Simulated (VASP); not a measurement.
# SnB16N18 (a cell with a defect) in VASP: notebook

SnB16N18 (a cell with a defect) is run at these levels: PBE; tasks: single point.

Program: VASP 6.6.1. These are calculated values, not measurements. Logs are shortened: lines on timing, memory, paths and dates and some standing lists are left out, and cuts for length are marked.

## 1. The cell of the first run

The cell holds a defect, 35 atoms: a = 7.465 Å, b = 7.465 Å, c = 6.495 Å, α = 90.00°, β = 90.00°, γ = 120.00°.

## 2. Single point, PBE, collinear spin

INCAR

```
PREC = Accurate
ENCUT = 520
EDIFF = 1E-6
ISMEAR = -1
SIGMA = 0.01
LREAL = Auto
LASPH = True
NELM = 200
ALGO = Normal
ISIF = 2
LWAVE = False
LCHARG = False
ISPIN = 2
MAGMOM = 0.01 0 0 0 0 0 0.01 0 0 0 0 0 0 0 0 0 0.09 0.08 0.02 0.01 0.05 0.04 0.01 0.1 0 0.01 0 0.01 0.02 0 0 0.03 0 0 0
LORBIT = 11
NUPDOWN = 1.0
GGA = PE
NBANDS = 103
NELECT = 153.0
GGA_COMPAT = False
```

KPOINTS

```
regular mesh
0
Gamma
  1 1 1
```

POSCAR

```
SnB16N18
1.0
    7.4650312844      0.0000000000      0.0000000000
   -3.7325156422      6.4649067324      0.0000000000
    0.0000000000      0.0000000000      6.4954828762
B Sn N
16 1 18
Direct
    0.1190575261      0.2074687836      0.1613449357
    0.1247912565      0.5368749436      0.2589262143
    0.1988677699      0.4690365141      0.8632707820
    0.1244734773      0.8702794675      0.2258544593
    0.1959126550      0.7902730489      0.7362904183
    0.4604157176      0.2086699150      0.2126775094
    0.5628791547      0.1416249050      0.7383280156
    0.4553495238      0.5481178465      0.1583940933
    0.4595102561      0.8723691772      0.2579183460
    0.5238964879      0.7943248547      0.8249651239
    0.7908016818      0.2044371008      0.2552141360
    0.8748626303      0.1083183558      0.8265222640
    0.7883893090      0.5370645604      0.2236547076
    0.8796942453      0.4422786527      0.7404035262
    0.7898154011      0.8711919767      0.2397219342
    0.8367775650      0.7496039987      0.7447698361
    0.2248633017      0.1981972557      0.6043433047
    0.0875070015      0.2413244142      0.9094448273
    0.2358235154      0.0926988267      0.2040364175
    0.0979079256      0.5664908940      0.7622374758
    0.2353070101      0.4251169228      0.2466706893
    0.0599995454      0.8678412583      0.6994581535
    0.2351727213      0.7608519341      0.2547537851
    0.5316761050      0.3191310054      0.7273698544
    0.5679168244      0.0963440186      0.2537575199
    0.4098034595      0.5922099374      0.9179037381
    0.5695856709      0.4285716514      0.1919214997
    0.4232416636      0.9144815461      0.7564904937
    0.5700512788      0.7625525568      0.2534419872
    0.7804065566      0.2208251272      0.7566523416
    0.9011768342      0.0933404744      0.2463262315
    0.7334262941      0.5125060911      0.7194068287
    0.9009537952      0.4276860667      0.2528674413
    0.7499293625      0.8805849131      0.8068531787
    0.9022043207      0.7606519013      0.2200154318
```

Potentials or basis: VASP PAW PBE potentials, release 64 (B, Sn_d, N).

Launch:

```console
$ cat potpaw_PBE.64/B/POTCAR potpaw_PBE.64/Sn_d/POTCAR potpaw_PBE.64/N/POTCAR > POTCAR
$ mpirun -np 1 vasp_gam > vasp.out
```

OUTCAR:

```text
PREC = Accurate
   ENCUT = 520
   EDIFF = 1E-6
   ISMEAR = -1
   LREAL = Auto
   LASPH = True
   NELM = 200
   ISIF = 2
   ISPIN = 2
   LORBIT = 11
   NUPDOWN = 1.0
   GGA = PE
   NELECT = 153.0

 ion  position               nearest neighbor table
   1  0.119  0.207  0.161-  21 1.51  31 1.51  19 1.52  18 1.69
   2  0.125  0.537  0.259-  21 1.44  33 1.45  23 1.45
   3  0.199  0.469  0.863-  26 1.42  20 1.44  18 1.50  17 2.71
   4  0.124  0.870  0.226-  23 1.44  35 1.44  19 1.44
   5  0.196  0.790  0.736-  22 1.42  20 1.46  28 1.48
   6  0.460  0.209  0.213-  27 1.43  25 1.45  19 1.45
   7  0.563  0.142  0.738-  30 1.43  24 1.46  28 1.49  17 2.89
   8  0.455  0.548  0.158-  29 1.52  27 1.53  21 1.54  26 1.67
   9  0.460  0.872  0.258-  29 1.42  25 1.45  23 1.45
  10  0.524  0.794  0.825-  26 1.44  34 1.48  28 1.50
  11  0.791  0.204  0.255-  31 1.43  25 1.44  33 1.44
  12  0.875  0.108  0.827-  30 1.41  34 1.48  18 1.49  17 2.76
  13  0.788  0.537  0.224-  27 1.43  35 1.45  33 1.45
  14  0.880  0.442  0.740-  20 1.42  32 1.43  30 1.44
  15  0.790  0.871  0.240-  29 1.42  31 1.44  35 1.45
  16  0.837  0.750  0.745-  22 1.47  34 1.47  32 1.55
  17  0.225  0.198  0.604-  24 2.15  22 2.22  18 2.33   3 2.71  19 2.73  12 2.76   7 2.89
  18  0.088  0.241  0.909-  12 1.49   3 1.50   1 1.69  17 2.33
  19  0.236  0.093  0.204-   4 1.44   6 1.45   1 1.52  17 2.73
  20  0.098  0.566  0.762-  14 1.42   3 1.44   5 1.46
  21  0.235  0.425  0.247-   2 1.44   1 1.51   8 1.54
  22  0.060  0.868  0.699-   5 1.42  16 1.47  17 2.22
  23  0.235  0.761  0.255-   4 1.44   2 1.45   9 1.45
  24  0.532  0.319  0.727-   7 1.46  32 1.48  17 2.15
  25  0.568  0.096  0.254-  11 1.44   6 1.45   9 1.45
[... 8 lines left out ...]
  34  0.750  0.881  0.807-  16 1.47  10 1.48  12 1.48
  35  0.902  0.761  0.220-   4 1.44  13 1.45  15 1.45

  LATTYP: Found a hexagonal cell.
 ALAT       =     7.4650312844
 C/A-ratio  =     0.8701213202

  Lattice vectors:

 A1 = (   7.4650312844,   0.0000000000,   0.0000000000)
 A2 = (  -3.7325156422,   6.4649067324,   0.0000000000)
 A3 = (   0.0000000000,   0.0000000000,   6.4954828762)

Analysis of symmetry for initial positions (statically):
=====================================================================
 Subroutine PRICEL returns:
 Original cell was already a primitive cell.

 Routine SETGRP: Setting up the symmetry group for a
 hexagonal supercell.

 Subroutine GETGRP returns: Found  1 space group operations
 (whereof  1 operations were pure point group operations)
 out of a pool of 24 trial point group operations.

The static configuration has the point symmetry C_1 .

Analysis of symmetry for dynamics (positions and initial velocities):
=====================================================================
 Subroutine PRICEL returns:
 Original cell was already a primitive cell.

 Routine SETGRP: Setting up the symmetry group for a
 hexagonal supercell.

 Subroutine GETGRP returns: Found  1 space group operations
 (whereof  1 operations were pure point group operations)
 out of a pool of 24 trial point group operations.

The dynamic configuration has the point symmetry C_1 .

Analysis of structural, dynamic, and magnetic symmetry:
=====================================================================
 Subroutine PRICEL returns:
 Original cell was already a primitive cell.

 Routine SETGRP: Setting up the symmetry group for a
 hexagonal supercell.

 Subroutine GETGRP returns: Found  1 space group operations
 (whereof  1 operations were pure point group operations)
 out of a pool of 24 trial point group operations.

The overall configuration has the point symmetry C_1 .

 Subroutine INISYM returns: Found  1 space group operations
 (whereof  1 operations are pure point group operations),
 and found     1 'primitive' translations

----------------------------------------------------------------------------------------

                                     Primitive cell

  volume of cell :     313.4768

  direct lattice vectors                    reciprocal lattice vectors
     7.465031284  0.000000000  0.000000000     0.133957911  0.077340636  0.000000000
    -3.732515642  6.464906732  0.000000000     0.000000000  0.154681273  0.000000000
[... 113 lines left out ...]
   dimension x,y,z NGXF=   112 NGYF=  112 NGZF=   96
   ions per type =              16   1  18
   NGX,Y,Z   is equivalent  to a cutoff of  12.47, 12.47, 12.29 a.u.
   NGXF,Y,Z  is equivalent  to a cutoff of  24.94, 24.94, 24.57 a.u.
 SYSTEM =  unknown system
   PREC   = accura    normal or accurate (medium, high low for compatibility)
   ISTART =      0    job   : 0-new  1-cont  2-samecut
   ICHARG =      2    charge: 1-file 2-atom 10-const
   ISPIN  =      2    spin polarized calculation?
   LNONCOLLINEAR =      F non collinear calculations
   LSORBIT =      F    spin-orbit coupling
   LASPH  =      T    aspherical Exc in radial PAW
   ENCUT  =  520.0 eV  38.22 Ry    6.18 a.u.  13.88 13.88 12.08*2*pi/ulx,y,z
   NELM   =    200;   NELMIN=  2; NELMDL= -5     # of ELM steps
   EDIFF  = 0.1E-05   stopping-criterion for ELM
   LREAL  =      T    real-space projection
   EDIFFG = 0.1E-04   stopping-criterion for IOM
   NSW    =      0    number of steps for IOM
   IBRION =     -1    ionic relax: 0-MD 1-quasi-New 2-CG
   NFREE  =      0    steps in history (QN), initial steepest desc. (CG)
   ISIF   =      2    stress and relaxation
   ISYM   =      2    0-nonsym 1-usesym 2-fastsym
   POTIM  = 0.5000    time-step for ionic-motion
   TEBEG  =    0.0;   TEEND  =   0.0 temperature during run
   PSTRESS=    0.0 pullay stress
   NELECT =     153.0000    total number of electrons
   NUPDOWN=       1.0000    fix difference up-down
   EMIN   =  10.00;   EMAX   =-10.00  energy-range for DOS
   EFERMI =   0.00;   METHOD = LEGACY
   ISMEAR =    -1;   SIGMA  =   0.01  broadening in eV -4-tet -1-fermi 0-gaus
   EFERMI_NEDOS =   21; number of points for ismear=-14 and -15
   IALGO  =     38    algorithm
   IMIX   =      4    mixing-type and parameters
     AMIX     =   0.40;   BMIX     =  1.00
     AMIX_MAG =   1.60;   BMIX_MAG =  1.00
  volume/ion in A,a.u.               =       8.96        60.44
  Fermi-wavevector in a.u.,A,eV,Ry     =   1.288952  2.435767 22.604694  1.661398
  Thomas-Fermi vector in A             =   2.420875
   LORBIT       =     11    0 simple, 1 ext, 2 COOP (PROOUT), +10 PAW based schemes
   GGA     = PE    functional components
   LHFCALC =     F    Hartree Fock is set to
   AEXX    =    0.0000 exact exchange contribution
   IVDW    =     0    specifies the selected vdW correction
   LEPSILON=     F    determine dielectric tensor
   LRPA    =     F    only Hartree local field effects (RPA)
 spin polarized calculation
  energy-cutoff  :      520.00
  volume of cell :      313.48
 maximum number of plane-waves:      4207
 NGX is ok and might be reduce to    54

 number of electron     152.9999998 magnetization       1.0000065

 Free energy of the ion-electron system (eV)
  ---------------------------------------------------
  ext. energy  EPLUGINS =         0.00000000
  ---------------------------------------------------
  free energy    TOTEN  =      -285.95204532 eV

  energy without entropy =     -285.95204532  energy(sigma->0) =     -285.95204532

 E-fermi :   4.0630     XC(G=0): -10.5026

 val. band max:        3.9324590769   @ k =   0.0000   0.0000   0.0000
 cond. band min:       4.3308688436   @ k =   0.0000   0.0000   0.0000
 fundamental gap:      0.3984097668
 Fermi energy:         4.2283905339

 spin component 1

 k-point     1 :       0.0000    0.0000    0.0000
  band No.  band energies     occupation
      1     -17.3327      1.00000
      2     -17.2593      1.00000
      3     -17.2321      1.00000
      4     -17.1441      1.00000
      5     -17.1227      1.00000
      6     -15.2741      1.00000
[... 80 lines left out ...]
     87       9.5020      0.00000
     88      10.0348      0.00000
 Fermi energy:         4.0629596104

 spin component 2

 k-point     1 :       0.0000    0.0000    0.0000
  band No.  band energies     occupation
      1     -17.2593      1.00000
      2     -17.1918      1.00000
      3     -17.1578      1.00000
      4     -17.0849      1.00000
      5     -17.0589      1.00000
      6     -15.2005      1.00000
[... 80 lines left out ...]
     87       9.5616      0.00000
     88      10.1021      0.00000
 [bands above 88 left out]

------------------------ aborting loop because EDIFF is reached ----------------------------------------

  FORCE on cell =-STRESS in cart. coord.  units (eV):
  Direction    XX          YY          ZZ          XY          YZ          ZX
  --------------------------------------------------------------------------------------
  -------------------------------------------------------------------------------------
  Total       22.3428403      3.2223163     23.4179708     -1.1947491      1.9443651     -0.9151124
  in kB      114.1940895     16.4692343    119.6890734     -6.1063538      9.9376356     -4.6771328
  external PRESSURE =      83.4507991 kB  Pullay stress =       0.0000000 kB

 VOLUME and BASIS-vectors are now :
 -----------------------------------------------------------------------------
  energy-cutoff  :      520.00
  volume of cell :      313.48
      direct lattice vectors                 reciprocal lattice vectors
     7.465031284  0.000000000  0.000000000     0.133957911  0.077340636  0.000000000
    -3.732515642  6.464906732  0.000000000     0.000000000  0.154681273  0.000000000
     0.000000000  0.000000000  6.495482876     0.000000000  0.000000000  0.153953142

 POSITION                                       TOTAL-FORCE (eV/Angst)
 -----------------------------------------------------------------------------------
      0.11439      1.34127      1.04801        -0.238734      0.215301     -0.050169
     -1.07232      3.47085      1.68185         0.257502     -0.204779      0.091324
     -0.26613      3.03228      5.60736         0.166353     -0.049439      0.227054
     -2.31913      5.62628      1.46703        -0.237795      0.209010     -0.003347
     -1.48721      5.10904      4.78256         0.581939     -0.017105     -0.060010
      2.65815      1.34903      1.38144        -0.330430      0.150379     -0.008716
[... 27 lines left out ...]
      2.31145      5.69290      5.24090         0.135512     -0.147034     -0.288462
      3.89584      4.91754      1.42911         0.014528     -0.097304      0.048725
 -----------------------------------------------------------------------------------
    total drift:                                0.007238      0.001694      0.002016

  FREE ENERGIE OF THE ION-ELECTRON SYSTEM (eV)
  ---------------------------------------------------
  free  energy   TOTEN  =      -285.9520453236 eV

  energy  without entropy=     -285.9520453236  energy(sigma->0) =     -285.95204532

 total charge

# of ion       s       p       d       tot
------------------------------------------
    1        0.667   1.372   0.000   2.039
    2        0.737   1.455   0.000   2.192
    3        0.744   1.441   0.000   2.185
    4        0.740   1.472   0.000   2.213
    5        0.729   1.426   0.000   2.156
    6        0.738   1.466   0.000   2.204
[... 27 lines left out ...]
   34        1.212   2.763   0.000   3.975
   35        1.220   2.828   0.000   4.048
--------------------------------------------------
tot         34.852  73.410  10.079 118.341

 magnetization (x)

# of ion       s       p       d       tot
------------------------------------------
    1       -0.000   0.010   0.000   0.010
    2       -0.000   0.004   0.000   0.004
    3       -0.001  -0.000   0.000  -0.001
    4       -0.000  -0.002   0.000  -0.003
    5        0.000   0.003   0.000   0.004
    6       -0.000   0.002   0.000   0.002
[... 27 lines left out ...]
   34        0.000   0.005   0.000   0.005
   35        0.000  -0.001   0.000  -0.001
--------------------------------------------------
tot          0.195   0.514   0.001   0.710
```

Run time: 2.7 min. Hardware: 1 thread of Intel Xeon 8481C, shared host; peak memory 0.49 GiB.

What came out:

| Quantity | Value |
| --- | --- |
| Free energy | -285.9520 eV |
| Largest force | 0.690 eV/Å |
| Net moment | 1.00 μB per cell |
| Site moments | B +0.01, +0.00, -0.00 (each value once); Sn +0.23; N +0.09, +0.03, +0.01, +0.06, +0.05, +0.02, +0.11, +0.00, -0.00, +0.04 (each value once) μB |
| Valence electrons inside the program's atomic spheres | B 2.04, 2.19, 2.21, 2.16, 2.20, 2.01, 2.08, 2.13, 2.26, 2.22, 1.97 (each value once); Sn 12.19; N 3.90, 4.00, 4.04, 3.98, 3.77, 4.02, 3.96, 4.08, 3.84, 4.05 (each value once) |

Forces on the atoms (eV/Å):
```
B   -0.239  0.215 -0.050
B    0.258 -0.205  0.091
B    0.166 -0.049  0.227
B   -0.238  0.209 -0.003
B    0.582 -0.017 -0.060
B   -0.330  0.150 -0.009
B    0.248 -0.245  0.006
B   -0.244 -0.220  0.197
B   -0.046  0.030  0.199
B    0.363 -0.218  0.029
B    0.069  0.119  0.044
B    0.401 -0.055 -0.107
B   -0.081  0.063 -0.012
B    0.436 -0.440 -0.159
B   -0.028  0.278 -0.012
B   -0.371  0.410  0.122
Sn  -0.320  0.287  0.214
N   -0.013 -0.367  0.026
N    0.075 -0.074 -0.131
N   -0.021  0.184 -0.265
N   -0.046  0.111 -0.290
N    0.069 -0.184  0.179
N    0.225 -0.097  0.145
N   -0.539 -0.275  0.247
N    0.208 -0.172  0.365
N   -0.147  0.193  0.207
N    0.052 -0.039 -0.253
N   -0.351 -0.129  0.034
N   -0.132  0.060 -0.059
N   -0.114  0.376 -0.211
N   -0.021 -0.076 -0.221
N    0.062  0.520 -0.449
N   -0.083 -0.100  0.197
N    0.136 -0.147 -0.288
N    0.015 -0.097  0.049
```

Caveat: the k points lie up to 0.97 Å⁻¹ apart, too coarse for converged energies, forces and pressures; the cell carries a net charge on a neutralising background, which shifts energy and pressure; the cell is charged against a uniform background, so pressure and absolute levels hang on convention; spin-orbit coupling is left out, which moves the levels of the heavy elements; the total moment is fixed, so each spin has its own Fermi level and the state may be an excited one.

## 3. Single point, PBE

INCAR

```
SYSTEM = SnB16N18
PREC = Accurate ; ENCUT = 520
EDIFF = 1E-6 ; ISMEAR = 0
SIGMA = 0.01 ; LREAL = Auto
LASPH = .TRUE. ; NELM = 120
ALGO = Normal ; ISIF = 2
LWAVE = .FALSE. ; LCHARG = .FALSE.
GGA = PE ; NBANDS = 99
GGA_COMPAT = .FALSE.
```

KPOINTS

```
Automatic mesh
0
Gamma
  1 1 1
  0.25 0.25 0.25
```

POSCAR

```
SnB16N18
1.0
    7.4650312800      0.0000000000      0.0000000000
   -3.7325156400      6.4649067300      0.0000000000
    0.0000000000      0.0000000000      6.4954828800
B Sn N
16 1 18
Direct
    0.1073441095      0.2449794985      0.2614213131
    0.1086042261      0.5763934254      0.2434050665
    0.2118534746      0.4333872804      0.8211533724
    0.1078773589      0.9062122081      0.2574251044
    0.2110678422      0.7561937580      0.7426115583
    0.4480078888      0.2459716080      0.2446182265
    0.5865270201      0.1032186936      0.7320280955
    0.4432501334      0.5769690709      0.2448364559
    0.4427310423      0.9095064962      0.2364529435
    0.5360725148      0.7444451281      0.7453639618
    0.7755314597      0.2431776861      0.2442576230
    0.8844495404      0.0672791126      0.8110829513
    0.7765171589      0.5765319737      0.2397532059
    0.8885594583      0.4090297873      0.7913508439
    0.7754899226      0.9096262664      0.2538539956
    0.8562291955      0.7171528883      0.7099172618
    0.2731546287      0.1641718787      0.6537162343
    0.1023050331      0.2032175016      0.8570632021
    0.2226981487      0.1337731567      0.2907814219
    0.1038674786      0.5447508068      0.8180643142
    0.2200202252      0.4659084147      0.2549494769
    0.0822836618      0.8353772988      0.6860495623
    0.2200534503      0.7995242512      0.2391410279
    0.5772251162      0.2781453947      0.6504466218
    0.5526315276      0.1316919784      0.2272279995
    0.4169917128      0.5251533369      0.7555983203
    0.5540701864      0.4661713786      0.2384148496
    0.4387933353      0.8775322953      0.7337893976
    0.5536270958      0.7992554277      0.2424759988
    0.7853524673      0.1856267220      0.8180725287
    0.8858841281      0.1323008691      0.2679371050
    0.7552949235      0.4755842277      0.7090104160
    0.8863562745      0.4654238581      0.2443531218
    0.7643060648      0.8461675671      0.7483790749
    0.8873451982      0.7998490674      0.2460267630
```

Potentials or basis: VASP PAW PBE potentials, release 64 (B, Sn_d, N).

Launch:

```console
$ cat potpaw_PBE.64/B/POTCAR potpaw_PBE.64/Sn_d/POTCAR potpaw_PBE.64/N/POTCAR > POTCAR
$ mpirun -np 1 vasp_std > vasp.out
```

Run time: 6.5 min. Hardware: 1 thread of Intel Xeon 8481C, shared host; peak memory 0.44 GiB.

The run converged. Its results:

- Free energy: -292.9048 eV
- Pressure: 7.8 GPa
- Largest force: 0.520 eV/Å
- Band gap on the k mesh: 1.94 eV

Forces on the atoms (eV/Å):
```
B   -0.165  0.075  0.004
B   -0.194  0.112  0.018
B    0.203 -0.116  0.015
B   -0.165  0.057  0.044
B    0.229 -0.078  0.092
B   -0.153  0.083  0.056
B   -0.019 -0.249  0.108
B   -0.189  0.079 -0.006
B   -0.195  0.090 -0.004
B    0.058 -0.139 -0.094
B   -0.195  0.072 -0.024
B    0.268 -0.072 -0.009
B   -0.174  0.100 -0.039
B    0.155  0.106  0.096
B   -0.211  0.084 -0.015
B   -0.089 -0.218  0.023
Sn   0.118 -0.061  0.014
N   -0.211 -0.039  0.004
N    0.121 -0.046 -0.019
N   -0.113  0.056 -0.002
N    0.210 -0.065  0.013
N   -0.073  0.070 -0.106
N    0.177 -0.125  0.001
N   -0.165 -0.110 -0.262
N    0.201 -0.068  0.024
N   -0.031  0.153  0.033
N    0.143 -0.080 -0.011
N    0.034  0.048 -0.131
N    0.219 -0.105  0.035
N   -0.198  0.057 -0.055
N    0.174 -0.058 -0.011
N   -0.121  0.494  0.110
N    0.201 -0.078  0.013
N   -0.051  0.079  0.087
N    0.200 -0.107 -0.002
```

Stress tensor (GPa, compression positive):
```
20.27 -4.28 -0.19
-4.28 -2.77 -0.21
-0.19 -0.21  5.98
```

Levels at points of the mesh, in eV from the valence-band top:
```tsv
k point	band 73	band 74	band 75	band 76	band 77	band 78	band 79	band 80
(0.25, 0.25, 0.25)	-1.15	-0.83	-0.58	0.00	1.94	3.02	3.35	3.63
```

Caveat: spin-orbit coupling is left out, which moves the levels of the heavy elements.
